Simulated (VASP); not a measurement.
# Cd2F3 (P4/mmm) in VASP: further runs

Cd2F3 is run at these levels: PBE; tasks: single point, relaxation of cell and atoms.

Program: VASP 6.6.1. These are calculated values, not measurements. Logs are shortened: lines on timing, memory, paths and dates and some standing lists are left out, and cuts for length are marked.

## Step 1: The cell of the first run

Symmetry: P4/mmm, No. 123, tetragonal system. Conventional cell: a = 3.101 Å, b = 3.101 Å, c = 9.266 Å, α = 90.00°, β = 90.00°, γ = 90.00°. Within 3.2 Å of Cd (site symmetry 4mm) lie 8 F at 2.40 to 2.78 Å and 4 Cd at 3.10 Å. Within 3.5 Å of F (site symmetry 4/mmm) lie 6 F at 2.67 to 3.10 Å and 8 Cd at 2.78 Å. F (site symmetry 4mm) has 4 Cd at 2.40 Å and 5 F at 2.67 to 3.10 Å within 3.2 Å.

## Step 2: Single point, PBE (atoms taken out)

INCAR

```
ALGO = Normal
EDIFF = 1E-7
ENCUT = 520
GGA = PE
ISIF = 2
ISMEAR = 0
LASPH = True
LCHARG = False
LREAL = False
LWAVE = False
NBANDS = 30
NELM = 100
PREC = Accurate
SIGMA = 0.1
```

KPOINTS

```
k-points
0
Gamma
  12 12 4
```

POSCAR

```
Cd2F3
1.0
    3.1010690281      0.0000000000      0.0000000000
    0.0000000000      3.1010690281      0.0000000000
    0.0000000000      0.0000000000      9.2662162112
Cd F
2 3
Direct
    0.0000000000      0.0000000000      0.8154293514
    0.0000000000      0.0000000000      0.1845706486
    0.5000000000      0.5000000000      0.0000000000
    0.5000000000      0.5000000000      0.2886735731
    0.5000000000      0.5000000000      0.7113264269
```

Potentials or basis: VASP PAW PBE potentials, release 64 (Cd, F).

Launch:

```bash
> cat potpaw_PBE.64/Cd/POTCAR potpaw_PBE.64/F/POTCAR > POTCAR
> mpirun -np 1 vasp_std > vasp.out
```

OUTCAR:

```text
EDIFF = 1E-7
   ENCUT = 520
   GGA = PE
   ISIF = 2
   ISMEAR = 0
   LASPH = True
   LREAL = False
   NELM = 100
   PREC = Accurate

 ion  position               nearest neighbor table
   1  0.000  0.000  0.815-   5 2.40   5 2.40   5 2.40   5 2.40   3 2.78   3 2.78   3 2.78   3 2.78
                             2 3.42
   2  0.000  0.000  0.185-   4 2.40   4 2.40   4 2.40   4 2.40   3 2.78   3 2.78   3 2.78   3 2.78
                             1 3.42
   3  0.500  0.500  0.000-   1 2.78   2 2.78   1 2.78   2 2.78   1 2.78   2 2.78   1 2.78   2 2.78

   4  0.500  0.500  0.289-   2 2.40   2 2.40   2 2.40   2 2.40
   5  0.500  0.500  0.711-   1 2.40   1 2.40   1 2.40   1 2.40

  LATTYP: Found a simple tetragonal cell.
 ALAT       =     3.1010690281
 C/A-ratio  =     2.9880715738

  Lattice vectors:

 A1 = (   3.1010690281,   0.0000000000,   0.0000000000)
 A2 = (   0.0000000000,   3.1010690281,   0.0000000000)
 A3 = (   0.0000000000,   0.0000000000,   9.2662162112)

Analysis of symmetry for initial positions (statically):
=====================================================================
 Subroutine PRICEL returns:
 Original cell was already a primitive cell.

 Routine SETGRP: Setting up the symmetry group for a
 simple tetragonal supercell.

 Subroutine GETGRP returns: Found 16 space group operations
 (whereof 16 operations were pure point group operations)
 out of a pool of 16 trial point group operations.

The static configuration has the point symmetry D_4h.

Analysis of symmetry for dynamics (positions and initial velocities):
=====================================================================
 Subroutine PRICEL returns:
 Original cell was already a primitive cell.

 Routine SETGRP: Setting up the symmetry group for a
 simple tetragonal supercell.

 Subroutine GETGRP returns: Found 16 space group operations
 (whereof 16 operations were pure point group operations)
 out of a pool of 16 trial point group operations.

The dynamic configuration has the point symmetry D_4h.

 Subroutine INISYM returns: Found 16 space group operations
 (whereof 16 operations are pure point group operations),
 and found     1 'primitive' translations

----------------------------------------------------------------------------------------

                                     Primitive cell

  volume of cell :      89.1098

  direct lattice vectors                    reciprocal lattice vectors
     3.101069028  0.000000000  0.000000000     0.322469442  0.000000000  0.000000000
[... 95 lines left out ...]
   NSW    =      0    number of steps for IOM
   IBRION =     -1    ionic relax: 0-MD 1-quasi-New 2-CG
   NFREE  =      0    steps in history (QN), initial steepest desc. (CG)
   ISIF   =      2    stress and relaxation
   ISYM   =      2    0-nonsym 1-usesym 2-fastsym
   POTIM  = 0.5000    time-step for ionic-motion
   TEBEG  =    0.0;   TEEND  =   0.0 temperature during run
   PSTRESS=    0.0 pullay stress
   NELECT =      45.0000    total number of electrons
   NUPDOWN=      -1.0000    fix difference up-down
   EMIN   =  10.00;   EMAX   =-10.00  energy-range for DOS
   EFERMI =   0.00;   METHOD = LEGACY
   ISMEAR =     0;   SIGMA  =   0.10  broadening in eV -4-tet -1-fermi 0-gaus
   EFERMI_NEDOS =   21; number of points for ismear=-14 and -15
   IALGO  =     38    algorithm
   IMIX   =      4    mixing-type and parameters
     AMIX     =   0.40;   BMIX     =  1.00
     AMIX_MAG =   1.60;   BMIX_MAG =  1.00
  volume/ion in A,a.u.               =      17.82       120.27
  Fermi-wavevector in a.u.,A,eV,Ry     =   1.303679  2.463596 23.124165  1.699578
  Thomas-Fermi vector in A             =   2.434665
   LORBIT       =      0    0 simple, 1 ext, 2 COOP (PROOUT), +10 PAW based schemes
   GGA     = PE    functional components
   LHFCALC =     F    Hartree Fock is set to
   AEXX    =    0.0000 exact exchange contribution
   IVDW    =     0    specifies the selected vdW correction
   LEPSILON=     F    determine dielectric tensor
   LRPA    =     F    only Hartree local field effects (RPA)
 non-spin polarized calculation
 Gauss-broadening in eV      SIGMA  =   0.10
  energy-cutoff  :      520.00
  volume of cell :       89.11
 maximum number of plane-waves:      2448
 NGX is ok and might be reduce to    24

 number of electron      45.0000022 magnetization

 Free energy of the ion-electron system (eV)
  ---------------------------------------------------
  ext. energy  EPLUGINS =         0.00000000
  ---------------------------------------------------
  free energy    TOTEN  =       -15.06864990 eV

  energy without entropy =      -15.06329833  energy(sigma->0) =      -15.06597412

 E-fermi :   0.8789     XC(G=0):  -8.9935

 val. band max:        0.8320172455   @ k =   0.1667   0.0833   0.0000
 cond. band min:       0.8862361301   @ k =   0.3333   0.0833   0.0000
 fundamental gap:      0.0542188846
 Fermi energy:         0.8788744663

 k-point     1 :       0.0000    0.0000    0.0000
  band No.  band energies     occupation
      1     -23.0670      2.00000
      2     -23.0188      2.00000
      3     -22.4147      2.00000
      4      -8.7014      2.00000
      5      -8.6814      2.00000
      6      -8.5254      2.00000
[... 781 lines left out ...]
     29       7.5487      0.00000
     30      10.4321      0.00000

 [... further k-points ...]

------------------------ aborting loop because EDIFF is reached ----------------------------------------

  FORCE on cell =-STRESS in cart. coord.  units (eV):
  Direction    XX          YY          ZZ          XY          YZ          ZX
  --------------------------------------------------------------------------------------
  -------------------------------------------------------------------------------------
  Total        0.2285026      0.2285026      0.0416187      0.0000000     -0.0000000     -0.0000000
  in kB        4.1084346      4.1084346      0.7482965      0.0000000     -0.0000000     -0.0000000
  external PRESSURE =       2.9883886 kB  Pullay stress =       0.0000000 kB

 VOLUME and BASIS-vectors are now :
 -----------------------------------------------------------------------------
  energy-cutoff  :      520.00
  volume of cell :       89.11
      direct lattice vectors                 reciprocal lattice vectors
     3.101069028  0.000000000  0.000000000     0.322469442  0.000000000  0.000000000
     0.000000000  3.101069028  0.000000000     0.000000000  0.322469442  0.000000000
     0.000000000  0.000000000  9.266216211     0.000000000  0.000000000  0.107918915

 POSITION                                       TOTAL-FORCE (eV/Angst)
 -----------------------------------------------------------------------------------
      0.00000      0.00000      7.55594         0.000000      0.000000      0.021152
      0.00000      0.00000      1.71027        -0.000000     -0.000000     -0.021152
      1.55053      1.55053      0.00000         0.000000      0.000000     -0.000000
      1.55053      1.55053      2.67491         0.000000     -0.000000      0.040258
      1.55053      1.55053      6.59130         0.000000      0.000000     -0.040258
 -----------------------------------------------------------------------------------
    total drift:                                0.000000     -0.000000      0.000000

  FREE ENERGIE OF THE ION-ELECTRON SYSTEM (eV)
  ---------------------------------------------------
  free  energy   TOTEN  =       -15.0686499011 eV

  energy  without entropy=      -15.0632983304  energy(sigma->0) =      -15.06597412
```

OSZICAR:

```text
N       E                     dE             d eps       ncg     rms          rms(c)
DAV:   1     0.384231270443E+03    0.38423E+03   -0.24609E+04  5040   0.145E+03
DAV:   2     0.459101656200E+01   -0.37964E+03   -0.36354E+03  5632   0.392E+02
DAV:   3    -0.183239931347E+02   -0.22915E+02   -0.22784E+02  5754   0.102E+02
DAV:   4    -0.184964306448E+02   -0.17244E+00   -0.17240E+00  5334   0.920E+00
DAV:   5    -0.184973562553E+02   -0.92561E-03   -0.92560E-03  5766   0.623E-01    0.110E+01
DAV:   6    -0.151016759826E+02    0.33957E+01   -0.92426E+00  7166   0.512E+01    0.742E+00
DAV:   7    -0.151768310560E+02   -0.75155E-01   -0.20161E+00  5154   0.107E+01    0.471E+00
DAV:   8    -0.151120294259E+02    0.64802E-01   -0.56199E-01  5520   0.524E+00    0.147E+00
DAV:   9    -0.150684075937E+02    0.43622E-01   -0.96762E-02  6648   0.321E+00    0.275E-01
DAV:  10    -0.150688641832E+02   -0.45659E-03   -0.95733E-03  5154   0.854E-01    0.196E-01
DAV:  11    -0.150687774006E+02    0.86783E-04   -0.20391E-03  5592   0.327E-01    0.111E-01
DAV:  12    -0.150686603256E+02    0.11708E-03   -0.53723E-04  5436   0.184E-01    0.229E-02
DAV:  13    -0.150686538798E+02    0.64458E-05   -0.21708E-05  5658   0.396E-02    0.772E-03
DAV:  14    -0.150686499154E+02    0.39643E-05   -0.80161E-06  5364   0.177E-02    0.333E-03
DAV:  15    -0.150686499011E+02    0.14345E-07   -0.72203E-07  4852   0.676E-03
   1 F= -.15068650E+02 E0= -.15065974E+02  d E =-.535157E-02
```

stdout:

```text
POSCAR found type information on POSCAR CdF
 POSCAR found :  2 types and       5 ions
 scaLAPACK will be used
 LDA part: xc-table for (Slater+PW92), standard interpolation
 POSCAR, INCAR and KPOINTS ok, starting setup
 FFT: planning ... GRIDC
 FFT: planning ... GRID_SOFT
 FFT: planning ... GRID
 WAVECAR not read
 entering main loop
```

Run time: 5.4 min. Hardware: 1 thread of AMD EPYC 7R43 (Zen 3), shared host; peak memory 0.26 GiB.

What came out:

```
Free energy            : -15.0686 eV
Pressure               : 0.3 GPa
Largest force          : 0.040 eV/Å
Band gap on the k mesh : zero (an odd number of electrons rules out a gap without spin polarisation)
```

Forces on the atoms (eV/Å):
```
Cd   0.000  0.000  0.021
Cd   0.000  0.000 -0.021
F    0.000  0.000  0.000
F    0.000  0.000  0.040
F    0.000  0.000 -0.040
```

Stress tensor (GPa, compression positive):
```
0.41 0.00 0.00
0.00 0.41 0.00
0.00 0.00 0.07
```

Caveat: the cell differs from its parent crystal (atoms taken out); an odd number of electrons without spin polarisation forces a metal; a magnetic or distorted state may lie lower.

## Step 3: Relaxation of cell and atoms, PBE (atoms taken out)

INCAR

```
SYSTEM = Cd2F3
PREC = Accurate ; ENCUT = 600
EDIFF = 1E-6 ; ISMEAR = 0
SIGMA = 0.1 ; LREAL = .False.
LASPH = .True. ; NELM = 100
ALGO = Normal ; ISIF = 3
LWAVE = .False. ; LCHARG = .False.
GGA = PE ; IBRION = 2
NSW = 100 ; EDIFFG = -0.01
```

KPOINTS

```
regular mesh
0
Gamma
  12 12 4
  0 0 0
```

POSCAR

```
Cd2F3
1.0
    3.0990073799      0.0000000000      0.0000000000
    0.0000000000      3.0990073799      0.0000000000
    0.0000000000      0.0000000000      8.7642509336
Cd F
2 3
Direct
    0.0000000000      0.0000000000      0.8046797777
    0.0000000000      0.0000000000      0.1953202223
    0.5000000000      0.5000000000      0.0000000000
    0.5000000000      0.5000000000      0.3053863041
    0.5000000000      0.5000000000      0.6946136959
```

Potentials or basis: VASP PAW PBE potentials, release 64 (Cd, F).

Launch:

```bash
> cat potpaw_PBE.64/Cd/POTCAR potpaw_PBE.64/F/POTCAR > POTCAR
> mpirun -np 1 vasp_std > vasp.out
```

Run time: 18 min. Hardware: 1 thread of AMD EPYC 7R43 (Zen 3), shared host; peak memory 0.32 GiB.

Results (log left out):

| Quantity | Value |
| --- | --- |
| Free energy | -15.0673 eV |
| Relaxed volume | 16.88 Å³/atom |
| Relaxed cell | a = 3.104 Å, b = 3.104 Å, c = 8.758 Å, α = 90.00°, β = 90.00°, γ = 90.00° |
| Space group after relaxing (to 0.1 Å) | P4/mmm (No. 123) |
| Energy gained by relaxing | 0.1 meV/atom |
| Ionic steps | 6 |
| Pressure after relaxing | 0.0 GPa |
| Band gap on the k mesh | zero (an odd number of electrons rules out a gap without spin polarisation) |

Forces in eV/Å, atoms in the order of the input:
```
Cd   0.000  0.000  0.000
Cd   0.000  0.000  0.000
F    0.000  0.000  0.000
F    0.000  0.000 -0.003
F    0.000  0.000  0.003
```

The path:
| step | energy change (eV) | largest force (eV/Å) | pressure (GPa) | volume (Å³) |
| --- | --- | --- | --- | --- |
| 1 | 0.0000 | 0.0449 | 0.31 | 84.17 |
| 2 | -0.0005 | 0.0099 | -0.10 | 84.57 |
| 3 | -0.0005 | 0.0159 | -0.03 | 84.50 |
| 4 | -0.0005 | 0.0149 | -0.04 | 84.51 |
| 5 | -0.0005 | 0.0113 | -0.03 | 84.47 |
| 6 | -0.0006 | 0.0026 | 0.00 | 84.39 |

Final structure:
```xyz
5
Lattice="3.1040 0.0000 0.0000 0.0000 3.1040 0.0000 0.0000 0.0000 8.7582" Properties=species:S:1:pos:R:3 pbc="T T T"
Cd    3.1040    0.0000    7.0524
Cd    0.0000    3.1040    1.7058
F     1.5520    1.5520    0.0000
F     1.5520    1.5520    2.6759
F     1.5520    1.5520    6.0823
```

Levels at points of the mesh, in eV from the Fermi level:
```tsv
k point	band 20	band 21	band 22	band 23	band 24	band 25
(0.00, 0.00, 0.00)	-4.14	-4.14	-4.03	-2.68	-0.65	2.17
(0.50, 0.00, 0.00)	-4.30	-4.12	-3.90	1.55	1.74	2.79
(0.50, 0.50, 0.00)	-4.60	-4.38	-3.86	1.42	3.18	5.23
(0.00, 0.00, 0.50)	-4.24	-4.14	-4.14	-2.40	-0.98	2.95
(0.50, 0.00, 0.50)	-4.32	-4.12	-4.02	1.55	1.73	2.95
(0.50, 0.50, 0.50)	-4.58	-4.20	-3.98	1.46	2.99	5.22
```

Caveat: the cell differs from its parent crystal (atoms taken out); an odd number of electrons without spin polarisation forces a metal; a magnetic or distorted state may lie lower.

The gap in the log of VASP goes by the Fermi energy; the results here count the filled bands.